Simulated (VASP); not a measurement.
# ZrO2 (Fm-3m) in VASP: notebook

ZrO2 is run at these levels: PBE; tasks: single point.

Everything below comes from runs of VASP 6.6.1. Logs are shortened: lines on timing, memory, paths and dates and some standing lists are left out, and cuts for length are marked.

### Step 1. The cell of the first run

The structure is cubic, space group Fm-3m (No. 225). Conventional cell: a = 5.090 Å, b = 5.090 Å, c = 5.090 Å, α = 90.00°, β = 90.00°, γ = 90.00°. Within 2.9 Å of Zr (site symmetry m-3m) lie 8 O at 2.20 Å. Within 2.9 Å of O (site symmetry -43m) lie 4 Zr at 2.20 Å and 6 O at 2.55 Å.

### Step 2. Single point, PBE

The input, INCAR:

```
SYSTEM = ZrO2
PREC = Accurate
ENCUT = 600
EDIFF = 1E-6
ISMEAR = 0
SIGMA = 0.02
LREAL = .FALSE.
LASPH = .TRUE.
NELM = 120
ALGO = Normal
ISIF = 2
LWAVE = .FALSE.
LCHARG = .TRUE.
GGA = PE
LELF = .TRUE.
LVHAR = .TRUE.
NBANDS = 19
GGA_COMPAT = .FALSE.
```

The input, KPOINTS:

```
regular mesh
0
G
  9 9 9
  0 0 0
```

The input, POSCAR:

```
ZrO2
1.0
    0.0000000000      2.5450727058      2.5450727058
    2.5450727058      0.0000000000      2.5450727058
    2.5450727058      2.5450727058      0.0000000000
Zr O
1 2
Direct
    0.0000000000      0.0000000000      0.0000000000
    0.7500000000      0.7500000000      0.7500000000
    0.2500000000      0.2500000000      0.2500000000
```

Potentials or basis: VASP PAW PBE potentials, release 64 (Zr_sv, O).

Command:

```
$ cat potpaw_PBE.64/Zr_sv/POTCAR potpaw_PBE.64/O/POTCAR > POTCAR
$ mpirun -np 1 vasp_std > vasp.out
```

OUTCAR:

```text
SYSTEM = ZrO2
   PREC = Accurate
   ENCUT = 600
   EDIFF = 1E-6
   ISMEAR = 0
   LREAL = .FALSE.
   LASPH = .TRUE.
   NELM = 120
   ISIF = 2
   GGA = PE

 ion  position               nearest neighbor table
   1  0.000  0.000  0.000-   2 2.20   2 2.20   2 2.20   2 2.20   3 2.20   3 2.20   3 2.20   3 2.20

   2  0.750  0.750  0.750-   1 2.20   1 2.20   1 2.20   1 2.20
   3  0.250  0.250  0.250-   1 2.20   1 2.20   1 2.20   1 2.20

  LATTYP: Found a face centered cubic cell.
 ALAT       =     5.0901454116

  Lattice vectors:

 A1 = (   0.0000000000,   2.5450727058,   2.5450727058)
 A2 = (   2.5450727058,   0.0000000000,   2.5450727058)
 A3 = (   2.5450727058,   2.5450727058,   0.0000000000)

Analysis of symmetry for initial positions (statically):
=====================================================================
 Subroutine PRICEL returns:
 Original cell was already a primitive cell.

 Routine SETGRP: Setting up the symmetry group for a
 face centered cubic supercell.

 Subroutine GETGRP returns: Found 48 space group operations
 (whereof 48 operations were pure point group operations)
 out of a pool of 48 trial point group operations.

The static configuration has the point symmetry O_h .

Analysis of symmetry for dynamics (positions and initial velocities):
=====================================================================
 Subroutine PRICEL returns:
 Original cell was already a primitive cell.

 Routine SETGRP: Setting up the symmetry group for a
 face centered cubic supercell.

 Subroutine GETGRP returns: Found 48 space group operations
 (whereof 48 operations were pure point group operations)
 out of a pool of 48 trial point group operations.

The dynamic configuration has the point symmetry O_h .

 Subroutine INISYM returns: Found 48 space group operations
 (whereof 48 operations are pure point group operations),
 and found     1 'primitive' translations

----------------------------------------------------------------------------------------

                                     Primitive cell

  volume of cell :      32.9709

  direct lattice vectors                    reciprocal lattice vectors
     0.000000000  2.545072706  2.545072706    -0.196458042  0.196458042  0.196458042
     2.545072706  0.000000000  2.545072706     0.196458042 -0.196458042  0.196458042
     2.545072706  2.545072706  0.000000000     0.196458042  0.196458042 -0.196458042

  length of vectors
     3.599276338  3.599276338  3.599276338     0.340275310  0.340275310  0.340275310

[... 83 lines left out ...]
   LREAL  =      F    real-space projection
   EDIFFG = 0.1E-04   stopping-criterion for IOM
   NSW    =      0    number of steps for IOM
   IBRION =     -1    ionic relax: 0-MD 1-quasi-New 2-CG
   NFREE  =      0    steps in history (QN), initial steepest desc. (CG)
   ISIF   =      2    stress and relaxation
   ISYM   =      2    0-nonsym 1-usesym 2-fastsym
   POTIM  = 0.5000    time-step for ionic-motion
   TEBEG  =    0.0;   TEEND  =   0.0 temperature during run
   PSTRESS=    0.0 pullay stress
   NELECT =      24.0000    total number of electrons
   NUPDOWN=      -1.0000    fix difference up-down
   EMIN   =  10.00;   EMAX   =-10.00  energy-range for DOS
   EFERMI =   0.00;   METHOD = LEGACY
   ISMEAR =     0;   SIGMA  =   0.02  broadening in eV -4-tet -1-fermi 0-gaus
   EFERMI_NEDOS =   21; number of points for ismear=-14 and -15
   IALGO  =     38    algorithm
   IMIX   =      4    mixing-type and parameters
     AMIX     =   0.40;   BMIX     =  1.00
     AMIX_MAG =   1.60;   BMIX_MAG =  1.00
  volume/ion in A,a.u.               =      10.99        74.17
  Fermi-wavevector in a.u.,A,eV,Ry     =   1.472657  2.782919 29.507224  2.168720
  Thomas-Fermi vector in A             =   2.587645
   LORBIT       =      0    0 simple, 1 ext, 2 COOP (PROOUT), +10 PAW based schemes
   GGA     = PE    functional components
   LHFCALC =     F    Hartree Fock is set to
   AEXX    =    0.0000 exact exchange contribution
   IVDW    =     0    specifies the selected vdW correction
   LEPSILON=     F    determine dielectric tensor
   LRPA    =     F    only Hartree local field effects (RPA)
 non-spin polarized calculation
 Gauss-broadening in eV      SIGMA  =   0.02
  energy-cutoff  :      600.00
  volume of cell :       32.97
 maximum number of plane-waves:      1114
 NGX is ok and might be reduce to    30
   NGX = 15   NGY = 15   NGZ = 15

 number of electron      23.9999995 magnetization

 Free energy of the ion-electron system (eV)
  ---------------------------------------------------
  ext. energy  EPLUGINS =         0.00000000
  ---------------------------------------------------
  free energy    TOTEN  =       -28.56593864 eV

  energy without entropy =      -28.56593864  energy(sigma->0) =      -28.56593864

 E-fermi :   7.2918     XC(G=0): -11.7820

 val. band max:        7.1703462652   @ k =  -0.4444   0.4444   0.0000
 cond. band min:      10.5744280458   @ k =   0.0000   0.0000   0.0000
 fundamental gap:      3.4040817806
 Fermi energy:         7.2917891983

 k-point     1 :       0.0000    0.0000    0.0000
  band No.  band energies     occupation
      1     -40.8675      2.00000
      2     -18.6878      2.00000
      3     -18.6878      2.00000
      4     -18.6878      2.00000
      5     -10.9747      2.00000
      6      -8.4183      2.00000
[... 505 lines left out ...]
      6      -8.9299      2.00000
[... 11 lines left out ...]
     18      19.4081      0.00000
     19      22.1641      0.00000

 [... further k-points ...]

------------------------ aborting loop because EDIFF is reached ----------------------------------------

  FORCE on cell =-STRESS in cart. coord.  units (eV):
  Direction    XX          YY          ZZ          XY          YZ          ZX
  --------------------------------------------------------------------------------------
  -------------------------------------------------------------------------------------
  Total        0.7762534      0.7762534      0.7762534      0.0000000     -0.0000000     -0.0000000
  in kB       37.7210294     37.7210294     37.7210294      0.0000000     -0.0000000     -0.0000000
  external PRESSURE =      37.7210294 kB  Pullay stress =       0.0000000 kB

 VOLUME and BASIS-vectors are now :
 -----------------------------------------------------------------------------
  energy-cutoff  :      600.00
  volume of cell :       32.97
      direct lattice vectors                 reciprocal lattice vectors
     0.000000000  2.545072706  2.545072706    -0.196458042  0.196458042  0.196458042
     2.545072706  0.000000000  2.545072706     0.196458042 -0.196458042  0.196458042
     2.545072706  2.545072706  0.000000000     0.196458042  0.196458042 -0.196458042

 POSITION                                       TOTAL-FORCE (eV/Angst)
 -----------------------------------------------------------------------------------
      0.00000      0.00000      0.00000        -0.000000      0.000000     -0.000000
      3.81761      3.81761      3.81761        -0.000000     -0.000000     -0.000000
      1.27254      1.27254      1.27254         0.000000      0.000000      0.000000
 -----------------------------------------------------------------------------------
    total drift:                                0.000000     -0.000000      0.000000

  FREE ENERGIE OF THE ION-ELECTRON SYSTEM (eV)
  ---------------------------------------------------
  free  energy   TOTEN  =       -28.5659386407 eV

  energy  without entropy=      -28.5659386407  energy(sigma->0) =      -28.56593864
```

stdout:

```text
POSCAR found type information on POSCAR ZrO
 POSCAR found :  2 types and       3 ions
 scaLAPACK will be used
 LDA part: xc-table for (Slater+PW92), standard interpolation
 POSCAR, INCAR and KPOINTS ok, starting setup
 FFT: planning ... GRIDC
 FFT: planning ... GRID_SOFT
 FFT: planning ... GRID
 WAVECAR not read
 entering main loop
```

It took 32 s on 1 thread of Intel Xeon 8259CL, shared host; peak memory 0.18 GiB.

Results:

* Free energy: -28.5659 eV
* Pressure: 3.8 GPa
* Band gap on the k mesh: 3.40 eV (least direct gap 3.88 eV)

Levels at points of the mesh, in eV from the valence-band top:
| k point | band 9 | band 10 | band 11 | band 12 | band 13 | band 14 | band 15 | band 16 |
| --- | --- | --- | --- | --- | --- | --- | --- | --- |
| (0.00, 0.00, 0.00) | -5.18 | -0.48 | -0.48 | -0.48 | 3.40 | 3.40 | 6.63 | 9.42 |

Caveat: the cell stands under pressure; an odd mesh through Γ misses points on the zone boundary, where band edges can lie.

### Step 3. Single point, PBE

The input, INCAR:

```
SYSTEM = ZrO2
ALGO     = Normal         ! electronic algorithm
EDIFF    = 1E-6           ! SCF threshold, eV
ENCUT    = 600            ! plane-wave cutoff, eV
GGA      = PE             ! functional
GGA_COMPAT= .FALSE.      
ISIF     = 2              ! what is computed and relaxed
ISMEAR   = 0              ! smearing method
LASPH    = .TRUE.         ! aspherical terms in the spheres
LCHARG   = .FALSE.        ! write CHGCAR
LREAL    = .FALSE.        ! projectors in reciprocal space
LWAVE    = .FALSE.        ! write WAVECAR
NBANDS   = 19             ! bands
NELM     = 120            ! most SCF steps
PREC     = Accurate       ! precision mode
SIGMA    = 0.020999999999999998 ! smearing width, eV
```

The input, KPOINTS:

```
k-points
0
G
  9 9 9
  0 0 0
```

POSCAR is that of step 2.

Potentials or basis: VASP PAW PBE potentials, release 64 (Zr_sv, O).

Command:

```
$ cat potpaw_PBE.64/Zr_sv/POTCAR potpaw_PBE.64/O/POTCAR > POTCAR
$ mpirun -np 1 vasp_std > vasp.out
```

It took 26 s on 1 thread of Intel Xeon 8259CL, shared host; peak memory 0.18 GiB.

Results (log left out):

| Item | Value |
| --- | --- |
| Free energy | -28.5659 eV |
| Pressure | 3.8 GPa |
| Band gap on the k mesh | 3.40 eV (least direct gap 3.88 eV) |

Levels at points of the mesh, in eV from the valence-band top:
| k point | band 10 | band 11 | band 12 | band 13 | band 14 | band 15 |
| --- | --- | --- | --- | --- | --- | --- |
| (0.00, 0.00, 0.00) | -0.48 | -0.48 | -0.48 | 3.40 | 3.40 | 6.63 |

Caveat: the cell stands under pressure; an odd mesh through Γ misses points on the zone boundary, where band edges can lie.
